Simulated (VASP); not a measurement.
# GaN in VASP: notebook, part 2 of 2

VASP 6.6.1.

### 5 Single point, PBE+D3(BJ)

This run uses another cell than the first one.

INCAR

```
PREC     = Accurate       # precision mode
ENCUT    = 520            # plane-wave cutoff, eV
EDIFF    = 1E-6           # SCF threshold, eV
ISMEAR   = 0              # smearing method
SIGMA    = 0.02           # smearing width, eV
LREAL    = False          # projectors in reciprocal space
LASPH    = True           # aspherical terms in the spheres
NELM     = 120            # most SCF steps
ALGO     = Normal         # electronic algorithm
ISIF     = 2              # what is computed and relaxed
LWAVE    = False          # write WAVECAR
LCHARG   = False          # write CHGCAR
LDIPOL   = True         
IDIPOL   = 3            
DIPOL    = 0.5 0.5 0.500
GGA      = PE             # functional
IVDW     = 12             # dispersion correction
NBANDS   = 16             # bands
GGA_COMPAT= False        
NELMDL   = -8
```

KPOINTS

```
Automatic mesh
0
Gamma
  12 12 1
```

POSCAR

```
GaN
1.0
    3.3370000000      0.0000000000      0.0000000000
   -1.6685000000      2.8899267724      0.0000000000
    0.0000000000      0.0000000000     28.0000000000
Ga N
1 1
Direct
    0.3333333333      0.6666666667      0.5076607143
    0.6666666667      0.3333333333      0.4923392857
```

Potentials or basis: VASP PAW PBE potentials, release 64 (Ga_d, N).

Run with:

```
cat potpaw_PBE.64/Ga_d/POTCAR potpaw_PBE.64/N/POTCAR > POTCAR
mpirun -np 1 vasp_std > vasp.out
```

OUTCAR:

```text
PREC = Accurate
   ENCUT = 520
   EDIFF = 1E-6
   ISMEAR = 0
   LREAL = False
   LASPH = True
   NELM = 120
   ISIF = 2
   GGA = PE
   IVDW = 12
   NELMDL = -8
 IVDW          = 12

 ion  position               nearest neighbor table
   1  0.333  0.667  0.508-   2 1.97   2 1.97   2 1.97
   2  0.667  0.333  0.492-   1 1.97   1 1.97   1 1.97

  LATTYP: Found a hexagonal cell.
 ALAT       =     3.3370000000
 C/A-ratio  =     8.3907701528

  Lattice vectors:

 A1 = (   3.3370000000,   0.0000000000,   0.0000000000)
 A2 = (  -1.6685000000,   2.8899267724,   0.0000000000)
[... 548 lines left out ...]

  FORCE on cell =-STRESS in cart. coord.  units (eV):
  Direction    XX          YY          ZZ          XY          YZ          ZX
  --------------------------------------------------------------------------------------
  -------------------------------------------------------------------------------------
  Total      -3.78536    -3.78536    -0.78531     0.00000     0.00000    -0.00000
  in kB     -22.46035   -22.46035    -4.65964     0.00000     0.00000    -0.00000
  external pressure =      -16.53 kB  Pullay stress =        0.00 kB

 VOLUME and BASIS-vectors are now :
 -----------------------------------------------------------------------------
  energy-cutoff  :      520.00
  volume of cell :      270.02
      direct lattice vectors                 reciprocal lattice vectors
     3.337000000  0.000000000  0.000000000     0.299670363  0.173014765  0.000000000
    -1.668500000  2.889926772  0.000000000     0.000000000  0.346029529  0.000000000
     0.000000000  0.000000000 28.000000000     0.000000000  0.000000000  0.035714286

 POSITION                                       TOTAL-FORCE (eV/Angst)
 -----------------------------------------------------------------------------------
     -0.00000      1.92662     14.21450         0.000000     -0.000000     -1.809341
      1.66850      0.96331     13.78550        -0.000000      0.000000      1.809341
 -----------------------------------------------------------------------------------
    total drift:                               -0.000001      0.000001     -0.000325

  FREE ENERGIE OF THE ION-ELECTRON SYSTEM (eV)
  ---------------------------------------------------
  free  energy   TOTEN  =       -11.1020796221 eV

  energy  without entropy=      -11.1020796221  energy(sigma->0) =      -11.10207962

 vacuum level on the upper side and lower side of the slab        -0.142         1.920
```

OSZICAR:

```text
N       E                     dE             d eps       ncg     rms          rms(c)
DAV:   1     0.102210178463E+03    0.10221E+03   -0.74211E+03   704   0.852E+02
DAV:   2     0.572855202594E+01   -0.96482E+02   -0.89509E+02   784   0.186E+02
DAV:   3    -0.127152012642E+02   -0.18444E+02   -0.18118E+02   768   0.759E+01
[... 19 lines left out ...]
DAV:  23    -0.109401788440E+02   -0.17973E-04   -0.82978E-07   688   0.103E-02    0.631E-04
DAV:  24    -0.109401886435E+02   -0.97995E-05   -0.38749E-07   624   0.398E-03    0.133E-03
DAV:  25    -0.109401909778E+02   -0.23343E-05   -0.34828E-08   632   0.294E-03    0.518E-04
DAV:  26    -0.109401930905E+02   -0.21127E-05   -0.52371E-08   544   0.142E-03    0.556E-04
DAV:  27    -0.109401933549E+02   -0.26435E-06   -0.97143E-09   704   0.669E-04
   1 F= -.11102080E+02 E0= -.11102080E+02  d E =-.144473E-29
```

stdout:

```text
POSCAR found type information on POSCAR GaN
 POSCAR found :  2 types and       2 ions
 scaLAPACK will be used
 LDA part: xc-table for (Slater+PW92), standard interpolation
 POSCAR, INCAR and KPOINTS ok, starting setup
 FFT: planning ... GRIDC
 FFT: planning ... GRID_SOFT
 FFT: planning ... GRID
 WAVECAR not read
 entering main loop
```

Run time: 2.8 min. Hardware: 1 thread of Intel Xeon (Emerald Rapids), shared host; peak memory 0.46 GiB.

Results:

```yaml
Free_energy: -11.1021 eV
Largest_force: 1.809 eV/Å
Band_gap_on_the_k_mesh: 1.57 eV (least direct gap 1.73 eV)
Dispersion_energy_per_atom: -0.081 eV
```

Forces in eV/Å, atoms in the order of the input:
```
Ga   0.000  0.000 -1.809
N    0.000  0.000  1.809
```

Levels at points of the mesh, in eV from the valence-band top:
| k point | band 7 | band 8 | band 9 | band 10 | band 11 | band 12 |
| --- | --- | --- | --- | --- | --- | --- |
| (0.00, 0.00, 0.00) | -2.53 | -0.16 | -0.16 | 1.57 | 4.07 | 4.82 |
| (0.50, 0.00, 0.00) | -5.39 | -1.51 | -0.35 | 3.21 | 5.01 | 7.79 |

### 6 Single point, PBE+D3(BJ)

This run uses another cell than the first one.

INCAR, as its differences from that of step 5:

```diff
@@ -11,3 +11,3 @@
 LWAVE    = False          # write WAVECAR
-LCHARG   = False          # write CHGCAR
+LCHARG   = True           # write CHGCAR
 LDIPOL   = True         
@@ -17,2 +17,5 @@
 IVDW     = 12             # dispersion correction
+LELF     = True           # ELF
+LVHAR    = True         
+LVACPOTAV= True         
 NBANDS   = 16             # bands
```

KPOINTS

```
regular mesh
0
Gamma
  12 12 1
```

POSCAR

```
GaN
1.0
    2.9660000000      0.0000000000      0.0000000000
   -1.4830000000      2.5686313476      0.0000000000
    0.0000000000      0.0000000000     28.0000000000
Ga N
1 1
Direct
    0.3333333333      0.6666666667      0.5076607143
    0.6666666667      0.3333333333      0.4923392857
```

Potentials or basis: VASP PAW PBE potentials, release 64 (Ga_d, N).

Run with:

```
cat potpaw_PBE.64/Ga_d/POTCAR potpaw_PBE.64/N/POTCAR > POTCAR
mpirun -np 1 vasp_std > vasp.out
```

OUTCAR:

```text
PREC = Accurate
   ENCUT = 520
   EDIFF = 1E-6
   ISMEAR = 0
   LREAL = False
   LASPH = True
   NELM = 120
   ISIF = 2
   GGA = PE
   IVDW = 12
   NELMDL = -8
 IVDW          = 12

 ion  position               nearest neighbor table
   1  0.333  0.667  0.508-   2 1.77   2 1.77   2 1.77
   2  0.667  0.333  0.492-   1 1.77   1 1.77   1 1.77

  LATTYP: Found a hexagonal cell.
 ALAT       =     2.9660000000
 C/A-ratio  =     9.4403236682

  Lattice vectors:

 A1 = (   2.9660000000,   0.0000000000,   0.0000000000)
 A2 = (  -1.4830000000,   2.5686313476,   0.0000000000)
[... 546 lines left out ...]

  FORCE on cell =-STRESS in cart. coord.  units (eV):
  Direction    XX          YY          ZZ          XY          YZ          ZX
  --------------------------------------------------------------------------------------
  -------------------------------------------------------------------------------------
  Total       8.21250     8.21250    -0.33589     0.00000     0.00000     0.00000
  in kB      61.68153    61.68153    -2.52277     0.00000     0.00000     0.00000
  external pressure =       40.28 kB  Pullay stress =        0.00 kB

 VOLUME and BASIS-vectors are now :
 -----------------------------------------------------------------------------
  energy-cutoff  :      520.00
  volume of cell :      213.32
      direct lattice vectors                 reciprocal lattice vectors
     2.966000000  0.000000000  0.000000000     0.337154417  0.194656193  0.000000000
    -1.483000000  2.568631348  0.000000000     0.000000000  0.389312387  0.000000000
     0.000000000  0.000000000 28.000000000     0.000000000  0.000000000  0.035714286

 POSITION                                       TOTAL-FORCE (eV/Angst)
 -----------------------------------------------------------------------------------
     -0.00000      1.71242     14.21450        -0.000000      0.000000     -0.760484
      1.48300      0.85621     13.78550         0.000000     -0.000000      0.760484
 -----------------------------------------------------------------------------------
    total drift:                                0.000001     -0.000001      0.000219

  FREE ENERGIE OF THE ION-ELECTRON SYSTEM (eV)
  ---------------------------------------------------
  free  energy   TOTEN  =       -10.7511924879 eV

  energy  without entropy=      -10.7511924879  energy(sigma->0) =      -10.75119249

 vacuum level on the upper side and lower side of the slab        -0.254         2.398
```

stdout:

```text
POSCAR found type information on POSCAR GaN
 POSCAR found :  2 types and       2 ions
 scaLAPACK will be used
 LDA part: xc-table for (Slater+PW92), standard interpolation
 POSCAR, INCAR and KPOINTS ok, starting setup
 FFT: planning ... GRIDC
 FFT: planning ... GRID_SOFT
 FFT: planning ... GRID
 WAVECAR not read
 entering main loop
 -----------------------------------------------------------------------------
|                                                                             |
|           W    W    AA    RRRRR   N    N  II  N    N   GGGG   !!!           |
|           W    W   A  A   R    R  NN   N  II  NN   N  G    G  !!!           |
|           W    W  A    A  R    R  N N  N  II  N N  N  G       !!!           |
|           W WW W  AAAAAA  RRRRR   N  N N  II  N  N N  G  GGG   !            |
|           WW  WW  A    A  R   R   N   NN  II  N   NN  G    G                |
|           W    W  A    A  R    R  N    N  II  N    N   GGGG   !!!           |
|                                                                             |
|     Did not find any points to average over, which means that no vacuum     |
|     field-free region was found. Please increase the size of  your cell     |
|     in the dimension of the dipole correction to obtain accurate            |
|     workfunction values.                                                    |
|                                                                             |
 -----------------------------------------------------------------------------
```

Wall time 2.1 min (1 thread of Intel Xeon (Emerald Rapids), shared host); peak memory 0.37 GiB.

What came out:

| Quantity | Value |
| --- | --- |
| Free energy | -10.7512 eV |
| Largest force | 0.760 eV/Å |
| Band gap on the k mesh | 1.54 eV |
| Dispersion energy per atom | -0.104 eV |

Forces in eV/Å, atoms in the order of the input:
```
Ga   0.000  0.000 -0.760
N    0.000  0.000  0.760
```

Levels at points of the mesh, in eV from the valence-band top:
| k point | band 6 | band 7 | band 8 | band 9 | band 10 | band 11 | band 12 | band 13 |
| --- | --- | --- | --- | --- | --- | --- | --- | --- |
| (0.00, 0.00, 0.00) | -12.85 | -4.18 | 0.00 | 0.00 | 1.54 | 3.53 | 3.97 | 4.87 |
| (0.50, 0.00, 0.00) | -11.37 | -6.86 | -2.13 | -1.20 | 3.24 | 5.85 | 8.41 | 8.93 |

### 7 Overview

| cell | gap on the mesh (eV) | largest force (eV/Å) |
| --- | --- | --- |
| a = 3.213, b = 3.213, c = 28.000 Å, angles 90.0, 90.0, 120.0°, 2 atoms, atomic positions A | 1.89 | 1.73 |
| a = 3.028, b = 3.028, c = 28.000 Å, angles 90.0, 90.0, 120.0°, 2 atoms, atomic positions B | none | 4.41 |
| a = 3.152, b = 3.152, c = 28.000 Å, angles 90.0, 90.0, 120.0°, 2 atoms, atomic positions C | 1.45 | 2.39 |
| a = 3.337, b = 3.337, c = 28.000 Å, angles 90.0, 90.0, 120.0°, 2 atoms, atomic positions A | 1.57 | 1.81 |
| a = 2.966, b = 2.966, c = 28.000 Å, angles 90.0, 90.0, 120.0°, 2 atoms, atomic positions A | 1.54 | 0.76 |

Alike in all rows: task single point; level PBE+D3(BJ); potentials or basis VASP PAW PBE potentials, release 64 (Ga_d, N); no spin polarisation; k mesh 12 × 12 × 1; cutoff (eV) 520; smearing gaussian 0.02 eV.

Absolute energies hang on the potentials; compare differences alone.
